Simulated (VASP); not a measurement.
# As (I2_13) in VASP: further runs

The runs below take As through single point, relaxation of cell and atoms, with PBE.

Everything below comes from runs of VASP 6.6.1. Logs are shortened: lines on timing, memory, paths and dates and some standing lists are left out, and cuts for length are marked.

## 1. The cell of the first run

Symmetry: I2_13, No. 199, cubic system. The conventional cell has a = 5.497 Å, b = 5.497 Å, c = 5.497 Å, α = 90.00°, β = 90.00°, γ = 90.00°. Within 2.8 Å of As (site symmetry 3) lie 3 As at 2.11 Å.

The cell was generated, and may not be a known phase.

## 2. Single point, PBE

INCAR reads:

```
SYSTEM = As
  PREC = Accurate
  ENCUT = 520
  EDIFF = 1E-7
  ISMEAR = 0
  SIGMA = 0.1
  LREAL = .FALSE.
  LASPH = .TRUE.
  NELM = 60
  ALGO = Normal
  ISIF = 2
  LWAVE = .FALSE.
  LCHARG = .TRUE.
  GGA = PE
  LELF = .TRUE.
  LVHAR = .TRUE.
  NBANDS = 18
```

KPOINTS reads:

```
regular mesh
0
G
  4 4 4
  0 0 0
```

POSCAR reads:

```
As
1.0
   -2.7483155000      2.7483155000      2.7483155000
    2.7483155000     -2.7483155000      2.7483155000
    2.7483155000      2.7483155000     -2.7483155000
As
4
Direct
    0.1433936700      0.1433936700      0.1433936700
    0.5000000000      0.0000000000      0.3566063300
    0.0000000000      0.3566063300      0.5000000000
    0.3566063300      0.5000000000      0.0000000000
```

Potentials or basis: VASP PAW PBE potentials, release 64 (As).

Command:

```bash
$ cat potpaw_PBE.64/As/POTCAR > POTCAR
$ mpirun -np 1 vasp_std > vasp.out
```

OUTCAR:

```text
SYSTEM = As
   PREC = Accurate
   ENCUT = 520
   EDIFF = 1E-7
   ISMEAR = 0
   LREAL = .FALSE.
   LASPH = .TRUE.
   NELM = 60
   ISIF = 2
   GGA = PE

 ion  position               nearest neighbor table
   1  0.143  0.143  0.143-   2 2.11   3 2.11   4 2.11
   2  0.500  0.000  0.357-   1 2.11   3 2.11   4 2.11
   3  0.000  0.357  0.500-   1 2.11   4 2.11   2 2.11
   4  0.357  0.500  0.000-   1 2.11   2 2.11   3 2.11

  LATTYP: Found a body centered cubic cell.
 ALAT       =     5.4966310000

  Lattice vectors:

 A1 = (  -2.7483155000,   2.7483155000,   2.7483155000)
 A2 = (   2.7483155000,  -2.7483155000,   2.7483155000)
 A3 = (   2.7483155000,   2.7483155000,  -2.7483155000)

Analysis of symmetry for initial positions (statically):
=====================================================================
 Subroutine PRICEL returns:
 Original cell was already a primitive cell.

 Routine SETGRP: Setting up the symmetry group for a
 body centered cubic supercell.

 Subroutine GETGRP returns: Found 12 space group operations
 (whereof  3 operations were pure point group operations)
 out of a pool of 48 trial point group operations.

The static configuration has the point symmetry C_3 .
 The point group associated with its full space group is T   .

Analysis of symmetry for dynamics (positions and initial velocities):
=====================================================================
 Subroutine PRICEL returns:
 Original cell was already a primitive cell.

 Routine SETGRP: Setting up the symmetry group for a
 body centered cubic supercell.

 Subroutine GETGRP returns: Found 12 space group operations
 (whereof  3 operations were pure point group operations)
 out of a pool of 48 trial point group operations.

The dynamic configuration has the point symmetry C_3 .
 The point group associated with its full space group is T   .

 Subroutine INISYM returns: Found 12 space group operations
 (whereof  3 operations are pure point group operations),
 and found     1 'primitive' translations

----------------------------------------------------------------------------------------

                                     Primitive cell

  volume of cell :      83.0347

  direct lattice vectors                    reciprocal lattice vectors
    -2.748315500  2.748315500  2.748315500     0.000000000  0.181929622  0.181929622
     2.748315500 -2.748315500  2.748315500     0.181929622  0.000000000  0.181929622
     2.748315500  2.748315500 -2.748315500     0.181929622  0.181929622  0.000000000

  length of vectors
     4.760222081  4.760222081  4.760222081     0.257287339  0.257287339  0.257287339

  position of ions in fractional coordinates (direct lattice)
     0.143393670  0.143393670  0.143393670
     0.500000000  0.000000000  0.356606330
     0.000000000  0.356606330  0.500000000
     0.356606330  0.500000000  0.000000000

  ion indices of the primitive-cell ions
   primitive index   ion index
                 1           1
                 2           2
                 3           3
                 4           4

----------------------------------------------------------------------------------------

 KPOINTS: regular mesh

Automatic generation of k-mesh.
 Grid dimensions read from file:
 generate k-points for:    4    4    4

 Generating k-lattice:

  Cartesian coordinates                     Fractional coordinates (reciprocal lattice)
     0.000000000  0.045482405  0.045482405     0.250000000  0.000000000  0.000000000
     0.045482405  0.000000000  0.045482405     0.000000000  0.250000000  0.000000000
     0.045482405  0.045482405  0.000000000     0.000000000  0.000000000  0.250000000

  Length of vectors
     0.064321835  0.064321835  0.064321835

  Shift w.r.t. Gamma in fractional coordinates (k-lattice)
     0.000000000  0.000000000  0.000000000

 Subroutine IBZKPT returns following result:
 ===========================================

 Found      8 irreducible k-points:

 Following reciprocal coordinates:
            Coordinates               Weight
  0.000000  0.000000  0.000000      1.000000
  0.250000  0.000000  0.000000     12.000000
  0.500000  0.000000  0.000000      6.000000
  0.250000  0.250000  0.000000     24.000000
  0.250000  0.250000  0.250000      2.000000
 -0.250000  0.250000  0.250000      6.000000
  0.500000  0.500000  0.250000     12.000000
  0.500000  0.500000  0.500000      1.000000
   k-points           NKPTS =      8   k-points in BZ     NKDIM =      8   number of bands    NBANDS=     18
   number of dos      NEDOS =    301   number of ions     NIONS =      4
   total plane-waves  NPLWV =  46656
   dimension x,y,z NGX =    36 NGY =   36 NGZ =   36
   dimension x,y,z NGXF=    72 NGYF=   72 NGZF=   72
   ions per type =               4
   NGX,Y,Z   is equivalent  to a cutoff of  12.57, 12.57, 12.57 a.u.
   NGXF,Y,Z  is equivalent  to a cutoff of  25.15, 25.15, 25.15 a.u.
 SYSTEM =  As
   PREC   = accura    normal or accurate (medium, high low for compatibility)
   ISTART =      0    job   : 0-new  1-cont  2-samecut
   ICHARG =      2    charge: 1-file 2-atom 10-const
   ISPIN  =      1    spin polarized calculation?
   LNONCOLLINEAR =      F non collinear calculations
   LSORBIT =      F    spin-orbit coupling
   LASPH  =      T    aspherical Exc in radial PAW
   ENCUT  =  520.0 eV  38.22 Ry    6.18 a.u.   8.85  8.85  8.85*2*pi/ulx,y,z
   NELM   =     60;   NELMIN=  2; NELMDL= -5     # of ELM steps
   EDIFF  = 0.1E-06   stopping-criterion for ELM
   LREAL  =      F    real-space projection
   EDIFFG = 0.1E-05   stopping-criterion for IOM
   NSW    =      0    number of steps for IOM
   IBRION =     -1    ionic relax: 0-MD 1-quasi-New 2-CG
   NFREE  =      0    steps in history (QN), initial steepest desc. (CG)
   ISIF   =      2    stress and relaxation
   ISYM   =      2    0-nonsym 1-usesym 2-fastsym
   POTIM  = 0.5000    time-step for ionic-motion
   TEBEG  =    0.0;   TEEND  =   0.0 temperature during run
   PSTRESS=    0.0 pullay stress
   NELECT =      20.0000    total number of electrons
   NUPDOWN=      -1.0000    fix difference up-down
   EMIN   =  10.00;   EMAX   =-10.00  energy-range for DOS
   EFERMI =   0.00;   METHOD = LEGACY
   ISMEAR =     0;   SIGMA  =   0.10  broadening in eV -4-tet -1-fermi 0-gaus
   EFERMI_NEDOS =   21; number of points for ismear=-14 and -15
   IALGO  =     38    algorithm
   IMIX   =      4    mixing-type and parameters
     AMIX     =   0.40;   BMIX     =  1.00
     AMIX_MAG =   1.60;   BMIX_MAG =  1.00
  volume/ion in A,a.u.               =      20.76       140.09
  Fermi-wavevector in a.u.,A,eV,Ry     =   1.018587  1.924851 14.116317  1.037520
  Thomas-Fermi vector in A             =   2.152053
   LORBIT       =      0    0 simple, 1 ext, 2 COOP (PROOUT), +10 PAW based schemes
   GGA     = PE    functional components
   LHFCALC =     F    Hartree Fock is set to
   AEXX    =    0.0000 exact exchange contribution
   IVDW    =     0    specifies the selected vdW correction
   LEPSILON=     F    determine dielectric tensor
   LRPA    =     F    only Hartree local field effects (RPA)
 non-spin polarized calculation
 Gauss-broadening in eV      SIGMA  =   0.10
  energy-cutoff  :      520.00
  volume of cell :       83.03
 maximum number of plane-waves:      2243
   NGX = 17   NGY = 17   NGZ = 17

 number of electron      20.0000001 magnetization

 Free energy of the ion-electron system (eV)
  ---------------------------------------------------
  ext. energy  EPLUGINS =         0.00000000
  ---------------------------------------------------
  free energy    TOTEN  =       -12.68330478 eV

  energy without entropy =      -12.68330478  energy(sigma->0) =      -12.68330478

 E-fermi :   5.3678     XC(G=0):  -9.6948

 val. band max:        4.8944652287   @ k =   0.2500   0.0000   0.0000
 cond. band min:       6.3288422652   @ k =   0.2500   0.0000   0.0000
 fundamental gap:      1.4343770365
 Fermi energy:         5.3678356138

 k-point     1 :       0.0000    0.0000    0.0000
  band No.  band energies     occupation
      1     -11.9002      2.00000
      2      -5.3894      2.00000
      3      -5.3894      2.00000
      4      -5.3894      2.00000
      5      -0.8448      2.00000
      6      -0.8448      2.00000
      7       1.8547      2.00000
      8       1.8547      2.00000
      9       1.8547      2.00000
     10       4.0133      2.00000
     11       6.8418      0.00000
     12       6.8418      0.00000
     13       6.8418      0.00000
     14      12.2624      0.00000
     15      13.1822      0.00000
     16      13.1822      0.00000
     17      13.1822      0.00000
     18      13.8680      0.00000

 k-point     2 :       0.2500    0.0000    0.0000
  band No.  band energies     occupation
      1     -11.4854      2.00000
      2      -7.6560      2.00000
      3      -5.6301      2.00000
      4      -3.7211      2.00000
      5      -0.9957      2.00000
      6      -0.6376      2.00000
      7       1.5588      2.00000
      8       2.2183      2.00000
      9       2.6906      2.00000
     10       4.8945      2.00000
     11       6.3288      0.00000
     12       7.3771      0.00000
     13       8.7369      0.00000
     14      10.7028      0.00000
     15      11.2000      0.00000
     16      12.3065      0.00000
     17      12.6574      0.00000
     18      13.5273      0.00000

 k-point     3 :       0.5000    0.0000    0.0000
  band No.  band energies     occupation
      1     -10.7554      2.00000
      2      -9.0799      2.00000
      3      -5.8448      2.00000
      4      -3.3106      2.00000
      5      -1.0879      2.00000
      6      -0.7853      2.00000
      7       2.1903      2.00000
      8       3.2754      2.00000
      9       3.3449      2.00000
     10       4.5011      2.00000
     11       7.4597      0.00000
     12       8.0516      0.00000
     13       8.6871      0.00000
     14       9.8944      0.00000
     15      10.3524      0.00000
     16      11.2190      0.00000
     17      12.2385      0.00000
     18      12.5624      0.00000

 k-point     4 :       0.2500    0.2500    0.0000
  band No.  band energies     occupation
      1     -10.7809      2.00000
      2      -8.9938      2.00000
      3      -5.9776      2.00000
      4      -3.4403      2.00000
      5      -1.0968      2.00000
      6       0.0306      2.00000
      7       1.6526      2.00000
      8       2.6190      2.00000
      9       3.6930      2.00000
     10       4.6795      2.00000
     11       7.1221      0.00000
     12       8.1060      0.00000
     13       9.2151      0.00000
     14       9.2870      0.00000
     15      10.8935      0.00000
     16      11.4188      0.00000
     17      12.2324      0.00000
     18      13.4158      0.00000

 k-point     5 :       0.2500    0.2500    0.2500
  band No.  band energies     occupation
      1     -10.0328      2.00000
      2     -10.0328      2.00000
      3      -4.9607      2.00000
      4      -4.9607      2.00000
      5       0.3629      2.00000
      6       0.3629      2.00000
      7       1.9747      2.00000
      8       1.9747      2.00000
      9       4.1108      2.00000
     10       4.1108      2.00000
     11       7.7089      0.00000
     12       7.7089      0.00000
     13       8.7508      0.00000
     14       8.7508      0.00000
     15      10.5547      0.00000
     16      10.5547      0.00000
     17      13.2735      0.00000
     18      13.2758      0.00000

 k-point     6 :      -0.2500    0.2500    0.2500
  band No.  band energies     occupation
      1     -11.0736      2.00000
      2      -8.0527      2.00000
      3      -6.8305      2.00000
      4      -2.4874      2.00000
      5      -1.6251      2.00000
      6      -0.1522      2.00000
      7       1.2377      2.00000
      8       2.3203      2.00000
      9       3.6622      2.00000
     10       4.4010      2.00000
     11       6.6133      0.00000
     12       8.2593      0.00000
     13      10.0643      0.00000
     14      11.0116      0.00000
     15      11.2678      0.00000
     16      11.7809      0.00000
     17      12.4231      0.00000
     18      12.7511      0.00000

 k-point     7 :       0.5000    0.5000    0.2500
  band No.  band energies     occupation
      1     -10.3124      2.00000
      2      -9.0687      2.00000
      3      -7.2586      2.00000
      4      -1.9778      2.00000
      5      -1.8127      2.00000
      6      -0.3345      2.00000
      7       1.3419      2.00000
      8       3.0548      2.00000
      9       4.1866      2.00000
     10       4.6312      2.00000
     11       7.1011      0.00000
     12       8.5321      0.00000
     13       9.4798      0.00000
     14      10.5888      0.00000
     15      10.9244      0.00000
     16      11.5197      0.00000
     17      12.8294      0.00000
     18      13.3783      0.00000

 k-point     8 :       0.5000    0.5000    0.5000
  band No.  band energies     occupation
      1      -9.0617      2.00000
      2      -9.0617      2.00000
      3      -9.0617      2.00000
      4      -1.4624      2.00000
      5      -1.4624      2.00000
      6      -1.4624      2.00000
      7       2.1762      2.00000
      8       4.1058      2.00000
      9       4.1058      2.00000
     10       4.1058      2.00000
     11       7.9866      0.00000
     12       8.4416      0.00000
     13       8.4416      0.00000
     14       8.4416      0.00000
     15      12.5590      0.00000
     16      12.5590      0.00000
     17      15.2564      0.00000
     18      15.2601      0.00000

------------------------ aborting loop because EDIFF is reached ----------------------------------------

  FORCE on cell =-STRESS in cart. coord.  units (eV):
  Direction    XX          YY          ZZ          XY          YZ          ZX
  --------------------------------------------------------------------------------------
  -------------------------------------------------------------------------------------
  Total       24.9813204     24.9813204     24.9813204     -0.0000000      0.0000000      0.0000000
  in kB      482.0212877    482.0212877    482.0212877     -0.0000000      0.0000000      0.0000000
  external PRESSURE =     482.0212877 kB  Pullay stress =       0.0000000 kB

 VOLUME and BASIS-vectors are now :
 -----------------------------------------------------------------------------
  energy-cutoff  :      520.00
  volume of cell :       83.03
      direct lattice vectors                 reciprocal lattice vectors
    -2.748315500  2.748315500  2.748315500     0.000000000  0.181929622  0.181929622
     2.748315500 -2.748315500  2.748315500     0.181929622  0.000000000  0.181929622
     2.748315500  2.748315500 -2.748315500     0.181929622  0.181929622  0.000000000

 POSITION                                       TOTAL-FORCE (eV/Angst)
 -----------------------------------------------------------------------------------
      0.39409      0.39409      0.39409        -3.471930     -3.471930     -3.471930
     -0.39409      2.35422      0.39409         3.471930      3.471930     -3.471930
      2.35422      0.39409     -0.39409         3.471930     -3.471930      3.471930
      0.39409     -0.39409      2.35422        -3.471930      3.471930      3.471930
 -----------------------------------------------------------------------------------
    total drift:                                0.000000      0.000000      0.000000

  FREE ENERGIE OF THE ION-ELECTRON SYSTEM (eV)
  ---------------------------------------------------
  free  energy   TOTEN  =       -12.6833047775 eV

  energy  without entropy=      -12.6833047774  energy(sigma->0) =      -12.68330478
```

It took 11 s on 1 thread of AMD EPYC 9R45 (Zen 5), shared host; peak memory 0.16 GiB.

Results:

* Free energy: -12.6833 eV
* Pressure: 48.2 GPa
* Largest force: 6.014 eV/Å
* Band gap on the k mesh: 1.43 eV

Forces on the atoms (eV/Å):
```
As  -3.472 -3.472 -3.472
As   3.472  3.472 -3.472
As   3.472 -3.472  3.472
As  -3.472  3.472  3.472
```

Levels at points of the mesh, in eV from the valence-band top:
| k point | band 7 | band 8 | band 9 | band 10 | band 11 | band 12 | band 13 | band 14 |
| --- | --- | --- | --- | --- | --- | --- | --- | --- |
| (0.00, 0.00, 0.00) | -3.04 | -3.04 | -3.04 | -0.88 | 1.95 | 1.95 | 1.95 | 7.37 |
| (0.50, 0.00, 0.00) | -2.70 | -1.62 | -1.55 | -0.39 | 2.57 | 3.16 | 3.79 | 5.00 |
| (0.50, 0.50, 0.50) | -2.72 | -0.79 | -0.79 | -0.79 | 3.09 | 3.55 | 3.55 | 3.55 |

Caveat: the cell stands under pressure; forces of over 1 eV/Å act on the atoms, so gaps and moduli don't describe the material at rest.

(Part 1 of 2 ends here.)
